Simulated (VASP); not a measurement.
# K in VASP: single point with PBE

Aim: the single point of K with PBE.

Everything below comes from runs of VASP 6.6.1. Logs are shortened: lines on timing, memory, paths and dates and some standing lists are left out, and cuts for length are marked.

### 1 The cell of the first run

The cell holds a sublattice, 2 atoms: a = 7.264 Å, b = 7.264 Å, c = 7.264 Å, α = 60.00°, β = 60.00°, γ = 60.00°.

### 2 Single point, PBE

Contents of INCAR:

```
  ALGO = Normal
  EDIFF = 1E-6
  ENCUT = 400
  GGA = PE
  GGA_COMPAT = F
  ISIF = 2
  ISMEAR = 0
  LASPH = T
  LCHARG = F
  LREAL = F
  LWAVE = F
  NBANDS = 16
  NELM = 120
  PREC = Accurate
  SIGMA = 0.1
```

Contents of KPOINTS:

```
k-points
0
Gamma
  4 4 4
```

Contents of POSCAR:

```
K
1.0
    0.0000000000      5.1367110000      5.1367110000
    5.1367110000      0.0000000000      5.1367110000
    5.1367110000      5.1367110000      0.0000000000
K
2
Direct
    0.7500000000      0.7500000000      0.7500000000
    0.2500000000      0.2500000000      0.2500000000
```

Potentials or basis: VASP PAW PBE potentials, release 64 (K_sv).

Started as:

```bash
$ cat potpaw_PBE.64/K_sv/POTCAR > POTCAR
$ mpirun -np 1 vasp_std > vasp.out
```

OUTCAR:

```text
EDIFF = 1E-6
   ENCUT = 400
   GGA = PE
   ISIF = 2
   ISMEAR = 0
   LASPH = T
   LREAL = F
   NELM = 120
   PREC = Accurate

 ion  position               nearest neighbor table
   1  0.750  0.750  0.750-
   2  0.250  0.250  0.250-

  LATTYP: Found a face centered cubic cell.
 ALAT       =    10.2734220000

  Lattice vectors:

 A1 = (   0.0000000000,   5.1367110000,   5.1367110000)
 A2 = (   5.1367110000,   0.0000000000,   5.1367110000)
 A3 = (   5.1367110000,   5.1367110000,   0.0000000000)

Analysis of symmetry for initial positions (statically):
=====================================================================
 Subroutine PRICEL returns following result:

  LATTYP: Found a simple cubic cell.
 ALAT       =     5.1367110000

  Lattice vectors:

 A1 = (  -5.1367110000,   0.0000000000,   0.0000000000)
 A2 = (   0.0000000000,   0.0000000000,   5.1367110000)
 A3 = (   0.0000000000,   5.1367110000,   0.0000000000)

   2 primitive cells build up your supercell.

 Routine SETGRP: Setting up the symmetry group for a
 face centered cubic supercell.

 Subroutine GETGRP returns: Found 48 space group operations
 (whereof 48 operations were pure point group operations)
 out of a pool of 48 trial point group operations.

The static configuration has the point symmetry O_h .

Analysis of symmetry for dynamics (positions and initial velocities):
=====================================================================
 Subroutine PRICEL returns following result:

  LATTYP: Found a simple cubic cell.
 ALAT       =     5.1367110000

  Lattice vectors:

 A1 = (  -5.1367110000,   0.0000000000,   0.0000000000)
 A2 = (   0.0000000000,   0.0000000000,   5.1367110000)
 A3 = (   0.0000000000,   5.1367110000,   0.0000000000)

   2 primitive cells build up your supercell.

 Routine SETGRP: Setting up the symmetry group for a
 face centered cubic supercell.

 Subroutine GETGRP returns: Found 48 space group operations
 (whereof 48 operations were pure point group operations)
 out of a pool of 48 trial point group operations.

The dynamic configuration has the point symmetry O_h .

 Subroutine INISYM returns: Found 48 space group operations
 (whereof 48 operations are pure point group operations),
 and found     2 'primitive' translations

----------------------------------------------------------------------------------------

                                     Primitive cell

  volume of cell :     135.5362

  direct lattice vectors                    reciprocal lattice vectors
    -5.136711000  0.000000000  0.000000000    -0.194677100  0.000000000  0.000000000
     0.000000000  0.000000000  5.136711000     0.000000000  0.000000000  0.194677100
     0.000000000  5.136711000  0.000000000     0.000000000  0.194677100  0.000000000

  length of vectors
     5.136711000  5.136711000  5.136711000     0.194677100  0.194677100  0.194677100

  position of ions in fractional coordinates (direct lattice)
     0.500000000  0.500000000  0.500000000

  ion indices of the primitive-cell ions
   primitive index   ion index
                 1           1

----------------------------------------------------------------------------------------

 KPOINTS: k-points

Automatic generation of k-mesh.
 Grid dimensions read from file:
 generate k-points for:    4    4    4

 Generating k-lattice:

  Cartesian coordinates                     Fractional coordinates (reciprocal lattice)
    -0.024334637  0.024334637  0.024334637     0.250000000  0.000000000  0.000000000
     0.024334637 -0.024334637  0.024334637     0.000000000  0.250000000  0.000000000
     0.024334637  0.024334637 -0.024334637     0.000000000  0.000000000  0.250000000

  Length of vectors
     0.042148828  0.042148828  0.042148828

  Shift w.r.t. Gamma in fractional coordinates (k-lattice)
     0.000000000  0.000000000  0.000000000

 Subroutine IBZKPT returns following result:
 ===========================================

 Found      8 irreducible k-points:

 Following reciprocal coordinates:
            Coordinates               Weight
  0.000000  0.000000  0.000000      1.000000
  0.250000  0.000000  0.000000      8.000000
  0.500000  0.000000  0.000000      4.000000
  0.250000  0.250000  0.000000      6.000000
  0.500000  0.250000  0.000000     24.000000
 -0.250000  0.250000  0.000000     12.000000
  0.500000  0.500000  0.000000      3.000000
 -0.250000  0.500000  0.250000      6.000000
   k-points           NKPTS =      8   k-points in BZ     NKDIM =      8   number of bands    NBANDS=     16
   number of dos      NEDOS =    301   number of ions     NIONS =      2
   total plane-waves  NPLWV = 110592
   dimension x,y,z NGX =    48 NGY =   48 NGZ =   48
   dimension x,y,z NGXF=    96 NGYF=   96 NGZF=   96
   ions per type =               2
   NGX,Y,Z   is equivalent  to a cutoff of  10.98, 10.98, 10.98 a.u.
   NGXF,Y,Z  is equivalent  to a cutoff of  21.97, 21.97, 21.97 a.u.
 SYSTEM =  unknown system
   PREC   = accura    normal or accurate (medium, high low for compatibility)
   ISTART =      0    job   : 0-new  1-cont  2-samecut
   ICHARG =      2    charge: 1-file 2-atom 10-const
   ISPIN  =      1    spin polarized calculation?
   LNONCOLLINEAR =      F non collinear calculations
   LSORBIT =      F    spin-orbit coupling
   LASPH  =      T    aspherical Exc in radial PAW
   ENCUT  =  400.0 eV  29.40 Ry    5.42 a.u.  11.85 11.85 11.85*2*pi/ulx,y,z
   NELM   =    120;   NELMIN=  2; NELMDL= -5     # of ELM steps
   EDIFF  = 0.1E-05   stopping-criterion for ELM
   LREAL  =      F    real-space projection
   EDIFFG = 0.1E-04   stopping-criterion for IOM
   NSW    =      0    number of steps for IOM
   IBRION =     -1    ionic relax: 0-MD 1-quasi-New 2-CG
   NFREE  =      0    steps in history (QN), initial steepest desc. (CG)
   ISIF   =      2    stress and relaxation
   ISYM   =      2    0-nonsym 1-usesym 2-fastsym
   POTIM  = 0.5000    time-step for ionic-motion
   TEBEG  =    0.0;   TEEND  =   0.0 temperature during run
   PSTRESS=    0.0 pullay stress
   NELECT =      18.0000    total number of electrons
   NUPDOWN=      -1.0000    fix difference up-down
   EMIN   =  10.00;   EMAX   =-10.00  energy-range for DOS
   EFERMI =   0.00;   METHOD = LEGACY
   ISMEAR =     0;   SIGMA  =   0.10  broadening in eV -4-tet -1-fermi 0-gaus
   EFERMI_NEDOS =   21; number of points for ismear=-14 and -15
   IALGO  =     38    algorithm
   IMIX   =      4    mixing-type and parameters
     AMIX     =   0.40;   BMIX     =  1.00
     AMIX_MAG =   1.60;   BMIX_MAG =  1.00
  volume/ion in A,a.u.               =     135.54       914.64
  Fermi-wavevector in a.u.,A,eV,Ry     =   0.662934  1.252764  5.979515  0.439482
  Thomas-Fermi vector in A             =   1.736158
   LORBIT       =      0    0 simple, 1 ext, 2 COOP (PROOUT), +10 PAW based schemes
   GGA     = PE    functional components
   LHFCALC =     F    Hartree Fock is set to
   AEXX    =    0.0000 exact exchange contribution
   IVDW    =     0    specifies the selected vdW correction
   LEPSILON=     F    determine dielectric tensor
   LRPA    =     F    only Hartree local field effects (RPA)
 non-spin polarized calculation
 Gauss-broadening in eV      SIGMA  =   0.10
  energy-cutoff  :      400.00
  volume of cell :      271.07
 maximum number of plane-waves:      4957
   NGX = 23   NGY = 23   NGZ = 23

 number of electron      17.9999996 magnetization

 Free energy of the ion-electron system (eV)
  ---------------------------------------------------
  ext. energy  EPLUGINS =         0.00000000
  ---------------------------------------------------
  free energy    TOTEN  =        -1.63162327 eV

  energy without entropy =       -1.62325677  energy(sigma->0) =       -1.62744002

 E-fermi :  -0.9045     XC(G=0):  -4.3497

 val. band max:       -1.2224957924   @ k =   0.5000   0.5000   0.0000
 cond. band min:      -0.8180665837   @ k =  -0.2500   0.5000   0.2500
 fundamental gap:      0.4044292087
 Fermi energy:        -0.9045342444

 k-point     1 :       0.0000    0.0000    0.0000
  band No.  band energies     occupation
      1     -33.7310      2.00000
      2     -33.7300      2.00000
      3     -17.2014      2.00000
      4     -17.2014      2.00000
      5     -17.2014      2.00000
      6     -17.1915      2.00000
[... 8 lines left out ...]
     15       1.6604      0.00000
     16       1.6604      0.00000

 k-point     2 :       0.2500    0.0000    0.0000
  band No.  band energies     occupation
      1     -33.7308      2.00000
      2     -33.7302      2.00000
      3     -17.2001      2.00000
      4     -17.2000      2.00000
      5     -17.2000      2.00000
      6     -17.1931      2.00000
[... 8 lines left out ...]
     15       1.4435      0.00000
     16       2.0400      0.00000

 k-point     3 :       0.5000    0.0000    0.0000
  band No.  band energies     occupation
      1     -33.7305      2.00000
      2     -33.7305      2.00000
      3     -17.1967      2.00000
      4     -17.1967      2.00000
      5     -17.1965      2.00000
      6     -17.1965      2.00000
[... 8 lines left out ...]
     15       1.5970      0.00000
     16       1.5970      0.00000

 k-point     4 :       0.2500    0.2500    0.0000
  band No.  band energies     occupation
      1     -33.7308      2.00000
      2     -33.7302      2.00000
      3     -17.2020      2.00000
      4     -17.2020      2.00000
      5     -17.1976      2.00000
      6     -17.1955      2.00000
[... 8 lines left out ...]
     15       1.7881      0.00000
     16       2.5047      0.00000

 k-point     5 :       0.5000    0.2500    0.0000
  band No.  band energies     occupation
      1     -33.7306      2.00000
      2     -33.7304      2.00000
      3     -17.2016      2.00000
      4     -17.2008      2.00000
      5     -17.2008      2.00000
      6     -17.1923      2.00000
[... 8 lines left out ...]
     15       1.7772      0.00000
     16       2.5288      0.00000

 k-point     6 :      -0.2500    0.2500    0.0000
  band No.  band energies     occupation
      1     -33.7307      2.00000
      2     -33.7304      2.00000
      3     -17.2026      2.00000
      4     -17.1971      2.00000
      5     -17.1970      2.00000
      6     -17.1961      2.00000
[... 8 lines left out ...]
     15       1.8025      0.00000
     16       2.2805      0.00000

 k-point     7 :       0.5000    0.5000    0.0000
  band No.  band energies     occupation
      1     -33.7306      2.00000
      2     -33.7304      2.00000
      3     -17.2037      2.00000
      4     -17.2026      2.00000
      5     -17.2026      2.00000
      6     -17.1905      2.00000
[... 8 lines left out ...]
     15       2.0455      0.00000
     16       2.8849      0.00000

 k-point     8 :      -0.2500    0.5000    0.2500
  band No.  band energies     occupation
      1     -33.7305      2.00000
      2     -33.7305      2.00000
      3     -17.2031      2.00000
      4     -17.2031      2.00000
      5     -17.1966      2.00000
      6     -17.1966      2.00000
[... 8 lines left out ...]
     15       1.7426      0.00000
     16       1.7426      0.00000

------------------------ aborting loop because EDIFF is reached ----------------------------------------

  FORCE on cell =-STRESS in cart. coord.  units (eV):
  Direction    XX          YY          ZZ          XY          YZ          ZX
  --------------------------------------------------------------------------------------
  -------------------------------------------------------------------------------------
  Total       -0.9365856     -0.9365856     -0.9365856      0.0000000      0.0000000      0.0000000
  in kB       -5.5357018     -5.5357018     -5.5357018      0.0000000      0.0000000      0.0000000
  external PRESSURE =      -5.5357018 kB  Pullay stress =       0.0000000 kB

 VOLUME and BASIS-vectors are now :
 -----------------------------------------------------------------------------
  energy-cutoff  :      400.00
  volume of cell :      271.07
      direct lattice vectors                 reciprocal lattice vectors
     0.000000000  5.136711000  5.136711000    -0.097338550  0.097338550  0.097338550
     5.136711000  0.000000000  5.136711000     0.097338550 -0.097338550  0.097338550
     5.136711000  5.136711000  0.000000000     0.097338550  0.097338550 -0.097338550

 POSITION                                       TOTAL-FORCE (eV/Angst)
 -----------------------------------------------------------------------------------
      7.70507      7.70507      7.70507         0.000000      0.000000      0.000000
      2.56836      2.56836      2.56836        -0.000000     -0.000000     -0.000000
 -----------------------------------------------------------------------------------
    total drift:                               -0.000000     -0.000000      0.000000

  FREE ENERGIE OF THE ION-ELECTRON SYSTEM (eV)
  ---------------------------------------------------
  free  energy   TOTEN  =        -1.6316232704 eV

  energy  without entropy=       -1.6232567682  energy(sigma->0) =       -1.62744002
```

Run time: 24 s. Hardware: 1 thread of Intel Xeon Platinum 8259CL at 2.50GHz (Skylake/Cascade Lake), shared host; peak memory 0.31 GiB.

Results:

* Free energy: -1.6316 eV
* Pressure: -0.6 GPa
* Band gap on the k mesh: zero (bands 9 and 10 overlap by 0.56 eV)
